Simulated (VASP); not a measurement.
# InSb (F-43m) in VASP: elastic constants with PBEsol

Aim: the elastic constants of InSb with PBEsol.

Program: VASP 6.6.1. These are calculated values, not measurements. Logs are shortened: lines on timing, memory, paths and dates and some standing lists are left out, and cuts for length are marked.

## Step 1: The cell of the first run

It takes space group F-43m (No. 216, cubic). Conventional cell: a = 6.353 Å, b = 6.353 Å, c = 6.353 Å, α = 90.00°, β = 90.00°, γ = 90.00°. Within 3.6 Å of In (site symmetry -43m) lie 4 Sb at 2.75 Å. Within 3.6 Å of Sb (site symmetry -43m) lie 4 In at 2.75 Å.

## Step 2: Elastic constants, PBEsol

The input, INCAR:

```
PREC = Accurate ; ENCUT = 600
EDIFF = 1E-8 ; ISMEAR = -1
SIGMA = 0.1 ; LREAL = False
LASPH = True ; NELM = 60
ALGO = Normal ; ISIF = 3
LWAVE = False ; LCHARG = True
GGA = PS ; NBANDS = 16
IBRION = 6 ; NFREE = 2
POTIM = 0.015 ; NSW = 1
```

The input, KPOINTS:

```
Automatic mesh
0
Gamma
  12 12 12
```

The input, POSCAR:

```
InSb
1.0
    0.0000000000      3.1763738007      3.1763738007
    3.1763738007      0.0000000000      3.1763738007
    3.1763738007      3.1763738007      0.0000000000
In Sb
1 1
Direct
    0.0000000000      0.0000000000      0.0000000000
    0.7500000000      0.7500000000      0.7500000000
```

Potentials or basis: VASP PAW PBE potentials, release 64 (In_d, Sb).

Launch:

```sh
cat potpaw_PBE.64/In_d/POTCAR potpaw_PBE.64/Sb/POTCAR > POTCAR
mpirun -np 1 vasp_std > vasp.out
```

OUTCAR:

```text
PREC = Accurate
   ENCUT = 600
   EDIFF = 1E-8
   ISMEAR = -1
   LREAL = False
   LASPH = True
   NELM = 60
   ISIF = 3
   GGA = PS
   IBRION = 6
   NFREE = 2
   POTIM = 0.015
   NSW = 1

 ion  position               nearest neighbor table
   1  0.000  0.000  0.000-   2 2.75   2 2.75   2 2.75   2 2.75
   2  0.750  0.750  0.750-   1 2.75   1 2.75   1 2.75   1 2.75

  LATTYP: Found a face centered cubic cell.
 ALAT       =     6.3527476014

  Lattice vectors:

 A1 = (   0.0000000000,   3.1763738007,   3.1763738007)
 A2 = (   3.1763738007,   0.0000000000,   3.1763738007)
 A3 = (   3.1763738007,   3.1763738007,   0.0000000000)

Analysis of symmetry for initial positions (statically):
=====================================================================
 Subroutine PRICEL returns:
 Original cell was already a primitive cell.

 Routine SETGRP: Setting up the symmetry group for a
 face centered cubic supercell.

 Subroutine GETGRP returns: Found 24 space group operations
 (whereof 24 operations were pure point group operations)
 out of a pool of 48 trial point group operations.

The static configuration has the point symmetry T_d .

Analysis of symmetry for dynamics (positions and initial velocities):
=====================================================================
 Subroutine PRICEL returns:
 Original cell was already a primitive cell.

 Routine SETGRP: Setting up the symmetry group for a
 face centered cubic supercell.

 Subroutine GETGRP returns: Found 24 space group operations
 (whereof 24 operations were pure point group operations)
 out of a pool of 48 trial point group operations.

The dynamic configuration has the point symmetry T_d .

 Subroutine INISYM returns: Found 24 space group operations
 (whereof 24 operations are pure point group operations),
 and found     1 'primitive' translations

----------------------------------------------------------------------------------------

                                     Primitive cell

  volume of cell :      64.0951

  direct lattice vectors                    reciprocal lattice vectors
     0.000000000  3.176373801  3.176373801    -0.157412204  0.157412204  0.157412204
     3.176373801  0.000000000  3.176373801     0.157412204 -0.157412204  0.157412204
     3.176373801  3.176373801  0.000000000     0.157412204  0.157412204 -0.157412204

  length of vectors
     4.492070908  4.492070908  4.492070908     0.272645935  0.272645935  0.272645935

  position of ions in fractional coordinates (direct lattice)
     0.000000000  0.000000000  0.000000000
     0.750000000  0.750000000  0.750000000

  ion indices of the primitive-cell ions
   primitive index   ion index
                 1           1
                 2           2

----------------------------------------------------------------------------------------

 KPOINTS: Automatic mesh

Automatic generation of k-mesh.
 Grid dimensions read from file:
 generate k-points for:   12   12   12

 Generating k-lattice:

  Cartesian coordinates                     Fractional coordinates (reciprocal lattice)
    -0.013117684  0.013117684  0.013117684     0.083333333  0.000000000  0.000000000
     0.013117684 -0.013117684  0.013117684     0.000000000  0.083333333  0.000000000
     0.013117684  0.013117684 -0.013117684     0.000000000  0.000000000  0.083333333

  Length of vectors
     0.022720495  0.022720495  0.022720495

  Shift w.r.t. Gamma in fractional coordinates (k-lattice)
     0.000000000  0.000000000  0.000000000

 Subroutine IBZKPT returns following result:
 ===========================================

 Found     72 irreducible k-points:

 Following reciprocal coordinates:
            Coordinates               Weight
  0.000000  0.000000  0.000000      1.000000
  0.083333  0.000000  0.000000      8.000000
  0.166667  0.000000  0.000000      8.000000
  0.250000  0.000000  0.000000      8.000000
  0.333333  0.000000  0.000000      8.000000
  0.416667  0.000000  0.000000      8.000000
[... 16 lines left out ...]
  0.500000  0.166667  0.000000     24.000000
 -0.416667  0.166667  0.000000     24.000000
[... 30 lines left out ...]
   NELECT =      18.0000    total number of electrons
   NUPDOWN=      -1.0000    fix difference up-down
   EMIN   =  10.00;   EMAX   =-10.00  energy-range for DOS
   EFERMI =   0.00;   METHOD = LEGACY
   ISMEAR =    -1;   SIGMA  =   0.10  broadening in eV -4-tet -1-fermi 0-gaus
   EFERMI_NEDOS =   21; number of points for ismear=-14 and -15
   IALGO  =     38    algorithm
   IMIX   =      4    mixing-type and parameters
     AMIX     =   0.40;   BMIX     =  1.00
     AMIX_MAG =   1.60;   BMIX_MAG =  1.00
  volume/ion in A,a.u.               =      32.05       216.27
  Fermi-wavevector in a.u.,A,eV,Ry     =   1.072072  2.025923 15.637706  1.149339
  Thomas-Fermi vector in A             =   2.207832
   LORBIT       =      0    0 simple, 1 ext, 2 COOP (PROOUT), +10 PAW based schemes
   GGA     = PS    functional components
   LHFCALC =     F    Hartree Fock is set to
   AEXX    =    0.0000 exact exchange contribution
   IVDW    =     0    specifies the selected vdW correction
   LEPSILON=     F    determine dielectric tensor
   LRPA    =     F    only Hartree local field effects (RPA)
 finite differences with symmetry
 non-spin polarized calculation
  energy-cutoff  :      600.00
  volume of cell :       64.10
 maximum number of plane-waves:      2163
   NGX = 17   NGY = 17   NGZ = 17

--------------------------------------- Ionic step        1  -------------------------------------------

 number of electron      18.0000006 magnetization

 Free energy of the ion-electron system (eV)
  ---------------------------------------------------
  ext. energy  EPLUGINS =         0.00000000
  ---------------------------------------------------
  free energy    TOTEN  =        -7.64000269 eV

  energy without entropy =       -7.63904288  energy(sigma->0) =       -7.63952279

------------------------ aborting loop because EDIFF is reached ----------------------------------------

  FORCE on cell =-STRESS in cart. coord.  units (eV):
  Direction    XX          YY          ZZ          XY          YZ          ZX
  --------------------------------------------------------------------------------------
  -------------------------------------------------------------------------------------
  Total        1.6200674      1.6200674      1.6200674      0.0000000      0.0000000      0.0000000
  in kB       40.4966267     40.4966267     40.4966267      0.0000000      0.0000000      0.0000000
  external PRESSURE =      40.4966267 kB  Pullay stress =       0.0000000 kB
[... 89 lines left out ...]
  FREE ENERGIE OF THE ION-ELECTRON SYSTEM (eV)
  ---------------------------------------------------
  free  energy   TOTEN  =        -7.6121248658 eV

  energy  without entropy=       -7.6112451431  energy(sigma->0) =       -7.61168500

[... ionic steps 4 to 14 ...]

--------------------------------------- Ionic step       15  -------------------------------------------

 number of electron      18.0000003 magnetization

------------------------ aborting loop because EDIFF is reached ----------------------------------------
[... 67 lines left out ...]
--------------------------------------- Ionic step       17  -------------------------------------------

 number of electron      18.0000006 magnetization

 Free energy of the ion-electron system (eV)
  ---------------------------------------------------
  ext. energy  EPLUGINS =         0.00000000
  ---------------------------------------------------
  free energy    TOTEN  =        -7.63909641 eV

  energy without entropy =       -7.63813129  energy(sigma->0) =       -7.63861385

 E-fermi :   5.8493     XC(G=0):  -9.1234

 val. band max:        5.6907821061   @ k =   0.0000   0.0000   0.0000
 cond. band min:       6.1687032693   @ k =   0.5000   0.0000   0.0000
 fundamental gap:      0.4779211632
 Fermi energy:         5.8492580740

 k-point     1 :       0.0000    0.0000    0.0000
  band No.  band energies     occupation
      1      -9.0792      2.00000
      2      -9.0761      2.00000
      3      -9.0727      2.00000
      4      -8.9711      2.00000
      5      -8.9710      2.00000
      6      -5.5359      2.00000
[... 433 lines left out ...]
      3      -9.0452      2.00000
      4      -8.9733      2.00000
      5      -8.9695      2.00000
      6      -3.8392      2.00000
[... 8 lines left out ...]
     15      13.9527      0.00000
     16      14.2005      0.00000

 [... further k-points ...]

------------------------ aborting loop because EDIFF is reached ----------------------------------------

  FORCE on cell =-STRESS in cart. coord.  units (eV):
  Direction    XX          YY          ZZ          XY          YZ          ZX
  --------------------------------------------------------------------------------------
  -------------------------------------------------------------------------------------
  Total        1.6195663      1.6222655      1.6222655      0.0000000     -0.1528608      0.0000000
  in kB       40.4841001     40.5515737     40.5515737      0.0000000     -3.8210416      0.0000000
  external PRESSURE =      40.5290825 kB  Pullay stress =       0.0000000 kB
[... 17 lines left out ...]
  FREE ENERGIE OF THE ION-ELECTRON SYSTEM (eV)
  ---------------------------------------------------
  free  energy   TOTEN  =        -7.6390964121 eV

  energy  without entropy=       -7.6381312917  energy(sigma->0) =       -7.63861385

 INTERNAL STRAIN TENSORS FROM STRAINED CELLS
 ============================================

 INTERNAL STRAIN TENSOR FOR ION    1 for displacements in x,y,z  (eV/Angst):
          X           Y           Z          XY          YZ          ZX
  --------------------------------------------------------------------------------
  x    -0.00000     0.00000    -0.00000     0.00000   -10.15499     0.00000
  y    -0.00000    -0.00000     0.00000     0.00000    -0.00000   -10.15489
  z     0.00000     0.00000    -0.00000   -10.15487    -0.00000     0.00000

 INTERNAL STRAIN TENSORS FROM DISPLACED ATOMS
 ============================================

 INTERNAL STRAIN TENSOR FOR ION    1 for displacements in x,y,z  (eV/Angst):
          X           Y           Z          XY          YZ          ZX
  --------------------------------------------------------------------------------
  x    -0.00000     0.00000     0.00000     0.00000   -10.19806     0.00000
  y     0.00000    -0.00000     0.00000     0.00000     0.00000   -10.19806
  z     0.00000     0.00000    -0.00000   -10.19806     0.00000     0.00000

 INTERNAL STRAIN TENSOR FOR ION    2 for displacements in x,y,z  (eV/Angst):
          X           Y           Z          XY          YZ          ZX
  --------------------------------------------------------------------------------
  x    -0.00000     0.00000     0.00000     0.00000    10.19210     0.00000
  y    -0.00000     0.00000    -0.00000     0.00000     0.00000    10.19210
  z     0.00000     0.00000    -0.00000    10.19210     0.00000     0.00000

 Eigenvectors and eigenvalues of the dynamical matrix
 ----------------------------------------------------

   1 f  =    5.774717 THz    36.283617 2PiTHz  192.623824 cm-1    23.882300 meV
             X         Y         Z           dx          dy          dz
      0.000000  0.000000  0.000000     0.000000    0.717696    0.000000
      4.764561  4.764561  4.764561     0.000000   -0.696356    0.000000
[... 21 lines left out ...]
   6 f/i=    0.002549 THz     0.016015 2PiTHz    0.085020 cm-1     0.010541 meV
             X         Y         Z           dx          dy          dz
      0.000000  0.000000  0.000000     0.000000    0.000000   -0.696356
      4.764561  4.764561  4.764561     0.000000    0.000000   -0.717696

--------------------------------------------------------------------------------------------------------

 ELASTIC MODULI CONTR FROM IONIC RELAXATION (kBar)
 Direction    XX          YY          ZZ          XY          YZ          ZX
 --------------------------------------------------------------------------------
 XX          -0.0000      0.0000     -0.0000     -0.0000     -0.0000      0.0000
 YY           0.0000     -0.0000      0.0000     -0.0000     -0.0000     -0.0000
 ZZ          -0.0000      0.0000     -0.0000     -0.0000     -0.0000      0.0000
 XY          -0.0000     -0.0000     -0.0000   -322.2491      0.0000      0.0000
 YZ          -0.0000     -0.0000     -0.0000      0.0000   -322.2491      0.0000
 ZX           0.0000     -0.0000      0.0000      0.0000      0.0000   -322.2491
 --------------------------------------------------------------------------------

 TOTAL ELASTIC MODULI (kBar)
 Direction    XX          YY          ZZ          XY          YZ          ZX
 --------------------------------------------------------------------------------
 XX         749.6057    486.7329    486.7329     -0.0000     -0.0000      0.0000
 YY         486.7329    749.6057    486.7329     -0.0000     -0.0000     -0.0000
 ZZ         486.7329    486.7329    749.6057     -0.0000     -0.0000      0.0000
 XY          -0.0000     -0.0000     -0.0000    280.3157      0.0000      0.0000
 YZ          -0.0000     -0.0000     -0.0000      0.0000    280.3157      0.0000
 ZX           0.0000     -0.0000      0.0000      0.0000      0.0000    280.3157
 --------------------------------------------------------------------------------
```

Run time: 28 min. Hardware: 1 thread of Intel Xeon 6975P-C (Granite Rapids), shared host; peak memory 0.99 GiB.

Results:

```yaml
Elastic_constants_C11_C12_C44: 79, 53, 28 GPa
Voigt_bulk_modulus: 61 GPa
Highest_phonon_frequency_at_Γ_LO-TO_splitting_left_out: 193 cm⁻¹
```

Phonon frequencies in cm⁻¹ (negative: imaginary):
```
              q point        frequencies
(0.000, 0.000, 0.000)  0 0 0 193 193 193
```

Elastic tensor in Voigt notation (GPa, in the Cartesian axes of the cell as first typed):
```
79 53 53  0  0  0
53 79 53  0  0  0
53 53 79  0  0  0
 0  0  0 28  0  0
 0  0  0  0 28  0
 0  0  0  0  0 28
```

Clamped-ion elastic tensor (GPa):
```
79 53 53  0  0  0
53 79 53  0  0  0
53 53 79  0  0  0
 0  0  0 60  0  0
 0  0  0  0 60  0
 0  0  0  0  0 60
```

On the elastic constants: the cell is under a pressure of 4.0 GPa, the mean of the first three numbers on OUTCAR's first "in kB" line. VASP's IBRION = 6 tables leave the pressure out of the nine constants of the upper-left block (C11, C12, …, C33). This is a convention, and it matters only for a stressed cell: the moduli and the test of stability need the slopes of stress against strain, which include it. So 4.0 GPa was added to those nine, and the others, such as C44, are unchanged. That makes C11 79 GPa in place of 75, and the Voigt bulk modulus 61 GPa in place of 57. The table in the OUTCAR excerpt is as VASP printed it.

Caveat: the cell is under stress, which shifts elastic constants; the PAW data sets were made with another functional, which shifts forces and pressure a little; spin-orbit coupling is left out, which moves the levels of the heavy elements.
